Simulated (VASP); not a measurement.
# Sb5S2 (I4/m) in VASP: notebook

Sb5S2 is run at these levels: PBE; tasks: single point, relaxation of cell and atoms.

Program: VASP 6.6.1. These are calculated values, not measurements. Logs are shortened: lines on timing, memory, paths and dates and some standing lists are left out, and cuts for length are marked.

## 1. The cell of the first run

Symmetry: I4/m, No. 87, tetragonal system. The conventional cell has a = 7.685 Å, b = 7.685 Å, c = 6.402 Å, α = 90.00°, β = 90.00°, γ = 90.00°. Sb (site symmetry m) has 4 S at 2.70 to 3.67 Å and 5 Sb at 3.10 to 3.47 Å within 3.7 Å. Sb (site symmetry 4/m) has 12 Sb at 3.10 to 4.03 Å and 8 S at 4.16 Å within 4.2 Å. S (site symmetry -4) has 8 Sb at 2.70 to 3.67 Å and 2 S at 3.20 Å within 3.7 Å.

The cell was generated, and may not be a known phase.

## 2. Single point, PBE

INCAR

```
SYSTEM = Sb5S2
  ALGO = Normal
  EDIFF = 1E-6
  ENCUT = 500
  GGA = PE
  GGA_COMPAT = .FALSE.
  ISIF = 2
  ISMEAR = 0
  LASPH = .TRUE.
  LCHARG = .FALSE.
  LREAL = .FALSE.
  LWAVE = .FALSE.
  NBANDS = 28
  NELM = 120
  PREC = Accurate
  SIGMA = 0.2
```

KPOINTS

```
k-points
0
G
  3 3 3
  0 0 0
```

POSCAR

```
Sb5S2
1.0
   -3.8424417852      3.8424417852      3.2009940236
    3.8424417852     -3.8424417852      3.2009940236
    3.8424417852      3.8424417852     -3.2009940236
Sb S
5 2
Direct
    0.6674258097      0.2278601992      0.8952860089
    0.3325741903      0.7721398008      0.1047139911
    0.7721398008      0.6674258097      0.4395656106
    0.2278601992      0.3325741903      0.5604343894
    0.0000000000      0.0000000000      0.0000000000
    0.2500000000      0.7500000000      0.5000000000
    0.7500000000      0.2500000000      0.5000000000
```

Potentials or basis: VASP PAW PBE potentials, release 64 (Sb, S).

Run with:

```console
> cat potpaw_PBE.64/Sb/POTCAR potpaw_PBE.64/S/POTCAR > POTCAR
> mpirun -np 1 vasp_std > vasp.out
```

OUTCAR:

```text
SYSTEM = Sb5S2
   EDIFF = 1E-6
   ENCUT = 500
   GGA = PE
   ISIF = 2
   ISMEAR = 0
   LASPH = .TRUE.
   LREAL = .FALSE.
   NELM = 120
   PREC = Accurate

 ion  position               nearest neighbor table
   1  0.667  0.228  0.895-   6 2.70   7 2.70   5 3.10   2 3.46   2 3.46   4 3.47   3 3.47
   2  0.333  0.772  0.105-   6 2.70   7 2.70   5 3.10   1 3.46   1 3.46   3 3.47   4 3.47
   3  0.772  0.667  0.440-   7 2.70   6 2.70   5 3.10   4 3.46   4 3.46   2 3.47   1 3.47
   4  0.228  0.333  0.560-   6 2.70   7 2.70   5 3.10   3 3.46   3 3.46   1 3.47   2 3.47
   5  0.000  0.000  0.000-   4 3.10   3 3.10   2 3.10   1 3.10
   6  0.250  0.750  0.500-   4 2.70   2 2.70   1 2.70   3 2.70
   7  0.750  0.250  0.500-   3 2.70   2 2.70   1 2.70   4 2.70

  LATTYP: Found a body centered tetragonal cell.
 ALAT       =     7.6848835704
 C/A-ratio  =     0.8330624646

  Lattice vectors:

 A1 = (  -3.8424417852,   3.8424417852,   3.2009940236)
 A2 = (   3.8424417852,  -3.8424417852,   3.2009940236)
 A3 = (   3.8424417852,   3.8424417852,  -3.2009940236)

Analysis of symmetry for initial positions (statically):
=====================================================================
 Subroutine PRICEL returns:
 Original cell was already a primitive cell.

 Routine SETGRP: Setting up the symmetry group for a
 body centered tetragonal supercell.

 Subroutine GETGRP returns: Found  8 space group operations
 (whereof  8 operations were pure point group operations)
 out of a pool of 16 trial point group operations.

The static configuration has the point symmetry C_4h.

Analysis of symmetry for dynamics (positions and initial velocities):
=====================================================================
 Subroutine PRICEL returns:
 Original cell was already a primitive cell.

 Routine SETGRP: Setting up the symmetry group for a
 body centered tetragonal supercell.

 Subroutine GETGRP returns: Found  8 space group operations
 (whereof  8 operations were pure point group operations)
 out of a pool of 16 trial point group operations.

The dynamic configuration has the point symmetry C_4h.

 Subroutine INISYM returns: Found  8 space group operations
 (whereof  8 operations are pure point group operations),
 and found     1 'primitive' translations

----------------------------------------------------------------------------------------

                                     Primitive cell

  volume of cell :     189.0425

  direct lattice vectors                    reciprocal lattice vectors
    -3.842441785  3.842441785  3.200994024     0.000000000  0.130125589  0.156201479
     3.842441785 -3.842441785  3.200994024     0.130125589  0.000000000  0.156201479
     3.842441785  3.842441785 -3.200994024     0.130125589  0.130125589  0.000000000

  length of vectors
     6.306748805  6.306748805  6.306748805     0.203301674  0.203301674  0.184025373

  position of ions in fractional coordinates (direct lattice)
     0.667425810  0.227860199  0.895286009
     0.332574190  0.772139801  0.104713991
     0.772139801  0.667425810  0.439565611
     0.227860199  0.332574190  0.560434389
     0.000000000  0.000000000  0.000000000
     0.250000000  0.750000000  0.500000000
     0.750000000  0.250000000  0.500000000

  ion indices of the primitive-cell ions
   primitive index   ion index
                 1           1
                 2           2
                 3           3
                 4           4
                 5           5
                 6           6
                 7           7

----------------------------------------------------------------------------------------

 KPOINTS: k-points

Automatic generation of k-mesh.
 Grid dimensions read from file:
 generate k-points for:    3    3    3

 Generating k-lattice:

  Cartesian coordinates                     Fractional coordinates (reciprocal lattice)
     0.000000000  0.043375196  0.052067160     0.333333333  0.000000000  0.000000000
     0.043375196  0.000000000  0.052067160     0.000000000  0.333333333  0.000000000
     0.043375196  0.043375196  0.000000000     0.000000000  0.000000000  0.333333333

  Length of vectors
     0.067767225  0.067767225  0.061341791

  Shift w.r.t. Gamma in fractional coordinates (k-lattice)
     0.000000000  0.000000000  0.000000000

 Subroutine IBZKPT returns following result:
 ===========================================

 Found      6 irreducible k-points:

 Following reciprocal coordinates:
            Coordinates               Weight
  0.000000  0.000000  0.000000      1.000000
  0.333333 -0.000000  0.000000      8.000000
  0.333333  0.333333  0.000000      8.000000
 -0.333333  0.333333  0.000000      4.000000
 -0.333333  0.333333  0.333333      4.000000
 -0.333333 -0.333333  0.333333      2.000000
   k-points           NKPTS =      6   k-points in BZ     NKDIM =      6   number of bands    NBANDS=     28
   number of dos      NEDOS =    301   number of ions     NIONS =      7
   total plane-waves  NPLWV = 110592
   dimension x,y,z NGX =    48 NGY =   48 NGZ =   48
   dimension x,y,z NGXF=    96 NGYF=   96 NGZF=   96
   ions per type =               5   2
   NGX,Y,Z   is equivalent  to a cutoff of  12.65, 12.65, 12.65 a.u.
   NGXF,Y,Z  is equivalent  to a cutoff of  25.31, 25.31, 25.31 a.u.
 SYSTEM =  Sb5S2
   PREC   = accura    normal or accurate (medium, high low for compatibility)
   ISTART =      0    job   : 0-new  1-cont  2-samecut
   ICHARG =      2    charge: 1-file 2-atom 10-const
   ISPIN  =      1    spin polarized calculation?
   LNONCOLLINEAR =      F non collinear calculations
   LSORBIT =      F    spin-orbit coupling
   LASPH  =      T    aspherical Exc in radial PAW
   ENCUT  =  500.0 eV  36.75 Ry    6.06 a.u.  11.50 11.50 11.50*2*pi/ulx,y,z
   NELM   =    120;   NELMIN=  2; NELMDL= -5     # of ELM steps
   EDIFF  = 0.1E-05   stopping-criterion for ELM
   LREAL  =      F    real-space projection
[... 7 lines left out ...]
   TEBEG  =    0.0;   TEEND  =   0.0 temperature during run
   PSTRESS=    0.0 pullay stress
   NELECT =      37.0000    total number of electrons
   NUPDOWN=      -1.0000    fix difference up-down
   EMIN   =  10.00;   EMAX   =-10.00  energy-range for DOS
   EFERMI =   0.00;   METHOD = LEGACY
   ISMEAR =     0;   SIGMA  =   0.20  broadening in eV -4-tet -1-fermi 0-gaus
   EFERMI_NEDOS =   21; number of points for ismear=-14 and -15
   IALGO  =     38    algorithm
   IMIX   =      4    mixing-type and parameters
     AMIX     =   0.40;   BMIX     =  1.00
     AMIX_MAG =   1.60;   BMIX_MAG =  1.00
  volume/ion in A,a.u.               =      27.01       182.25
  Fermi-wavevector in a.u.,A,eV,Ry     =   0.950508  1.796199 12.292383  0.903465
  Thomas-Fermi vector in A             =   2.078891
   LORBIT       =      0    0 simple, 1 ext, 2 COOP (PROOUT), +10 PAW based schemes
   GGA     = PE    functional components
   LHFCALC =     F    Hartree Fock is set to
   AEXX    =    0.0000 exact exchange contribution
   IVDW    =     0    specifies the selected vdW correction
   LEPSILON=     F    determine dielectric tensor
   LRPA    =     F    only Hartree local field effects (RPA)
 non-spin polarized calculation
 Gauss-broadening in eV      SIGMA  =   0.20
  energy-cutoff  :      500.00
  volume of cell :      189.04
 maximum number of plane-waves:      4827
 NGX is ok and might be reduce to    48
   NGX = 23   NGY = 23   NGZ = 23

 number of electron      37.0000002 magnetization

 Free energy of the ion-electron system (eV)
  ---------------------------------------------------
  ext. energy  EPLUGINS =         0.00000000
  ---------------------------------------------------
  free energy    TOTEN  =       -27.93166498 eV

  energy without entropy =      -27.84247875  energy(sigma->0) =      -27.88707186

 E-fermi :   7.0687     XC(G=0):  -9.6973

 val. band max:        6.8933239608   @ k =  -0.3333   0.3333   0.0000
 cond. band min:       7.1009552477   @ k =   0.3333   0.3333   0.0000
 fundamental gap:      0.2076312869
 Fermi energy:         7.0686824963

 k-point     1 :       0.0000    0.0000    0.0000
  band No.  band energies     occupation
      1      -7.8310      2.00000
      2      -6.0082      2.00000
      3      -3.2906      2.00000
      4      -2.6049      2.00000
      5      -2.0534      2.00000
      6      -2.0534      2.00000
[... 20 lines left out ...]
     27      10.6452      0.00000
     28      10.6452      0.00000

 k-point     2 :       0.3333   -0.0000    0.0000
  band No.  band energies     occupation
      1      -7.4464      2.00000
      2      -6.5582      2.00000
      3      -3.4041      2.00000
      4      -2.7940      2.00000
      5      -2.3854      2.00000
      6      -1.9545      2.00000
[... 20 lines left out ...]
     27       9.9315      0.00000
     28      10.6906      0.00000

 k-point     3 :       0.3333    0.3333    0.0000
  band No.  band energies     occupation
      1      -7.3116      2.00000
      2      -6.6391      2.00000
      3      -3.7382      2.00000
      4      -3.0387      2.00000
      5      -2.4861      2.00000
      6      -1.4459      2.00000
[... 20 lines left out ...]
     27      10.5909      0.00000
     28      10.7932      0.00000

 k-point     4 :      -0.3333    0.3333    0.0000
  band No.  band energies     occupation
      1      -7.6872      2.00000
      2      -6.0463      2.00000
      3      -3.9309      2.00000
      4      -2.8139      2.00000
      5      -2.3627      2.00000
      6      -1.6786      2.00000
[... 20 lines left out ...]
     27      10.4363      0.00000
     28      11.3136      0.00000

 k-point     5 :      -0.3333    0.3333    0.3333
  band No.  band energies     occupation
      1      -7.5597      2.00000
      2      -6.0861      2.00000
      3      -3.7167      2.00000
      4      -3.3794      2.00000
      5      -3.0994      2.00000
      6      -1.6067      2.00000
[... 20 lines left out ...]
     27      10.4009      0.00000
     28      10.8093      0.00000

 k-point     6 :      -0.3333   -0.3333    0.3333
  band No.  band energies     occupation
      1      -7.1961      2.00000
      2      -6.7319      2.00000
      3      -3.2699      2.00000
      4      -3.2699      2.00000
      5      -3.0866      2.00000
      6      -1.6833      2.00000
[... 20 lines left out ...]
     27      10.0126      0.00000
     28      10.0126      0.00000

------------------------ aborting loop because EDIFF is reached ----------------------------------------

  FORCE on cell =-STRESS in cart. coord.  units (eV):
  Direction    XX          YY          ZZ          XY          YZ          ZX
  --------------------------------------------------------------------------------------
  -------------------------------------------------------------------------------------
  Total       -0.8597265     -0.8597265     -1.0328905      0.0000002      0.0000000      0.0000000
  in kB       -7.2863735     -7.2863735     -8.7539772      0.0000020      0.0000000      0.0000000
  external PRESSURE =      -7.7755747 kB  Pullay stress =       0.0000000 kB

 VOLUME and BASIS-vectors are now :
 -----------------------------------------------------------------------------
  energy-cutoff  :      500.00
  volume of cell :      189.04
      direct lattice vectors                 reciprocal lattice vectors
    -3.842441785  3.842441785  3.200994024     0.000000000  0.130125589  0.156201479
     3.842441785 -3.842441785  3.200994024     0.130125589  0.000000000  0.156201479
     3.842441785  3.842441785 -3.200994024     0.130125589  0.130125589  0.000000000

 POSITION                                       TOTAL-FORCE (eV/Angst)
 -----------------------------------------------------------------------------------
      1.75108      5.12909      0.00000        -0.006482     -0.046532      0.000000
      2.09136     -1.28665      3.20099         0.006482      0.046532     -0.000000
      1.28665      2.09136      3.20099        -0.046532      0.006482      0.000000
      2.55579      1.75108      0.00000         0.046532     -0.006482     -0.000000
      0.00000      0.00000      0.00000         0.000000     -0.000000      0.000000
      3.84244      0.00000      1.60050         0.000000     -0.000000     -0.000000
      0.00000      3.84244      1.60050         0.000000      0.000000      0.000000
 -----------------------------------------------------------------------------------
    total drift:                                0.000000      0.000000     -0.000000

  FREE ENERGIE OF THE ION-ELECTRON SYSTEM (eV)
  ---------------------------------------------------
  free  energy   TOTEN  =       -27.9316649758 eV

  energy  without entropy=      -27.8424787471  energy(sigma->0) =      -27.88707186
```

It took 47 s on 1 thread of Intel Xeon 8481C, shared host; peak memory 0.31 GiB.

Results:

```yaml
Free_energy: -27.9317 eV
Pressure: -0.8 GPa
Largest_force: 0.047 eV/Å
Band_gap_on_the_k_mesh: zero (an odd number of electrons rules out a gap without spin polarisation)
```

Forces on the atoms (eV/Å):
```
Sb  -0.006 -0.047  0.000
Sb   0.006  0.047  0.000
Sb  -0.047  0.006  0.000
Sb   0.047 -0.006  0.000
Sb   0.000  0.000  0.000
S    0.000  0.000  0.000
S    0.000  0.000  0.000
```

Stress tensor (GPa, compression positive):
```
-0.73  0.00  0.00
 0.00 -0.73  0.00
 0.00  0.00 -0.88
```

Caveat: the k points lie up to 0.43 Å⁻¹ apart, too coarse for converged energies and pressures of a metal; spin-orbit coupling is left out, which moves the levels of the heavy elements; an odd number of electrons without spin polarisation forces a metal; a magnetic or distorted state may lie lower.

(Part 1 of 2 ends here.)

The gap in the log of VASP goes by the Fermi energy; the results here count the filled bands.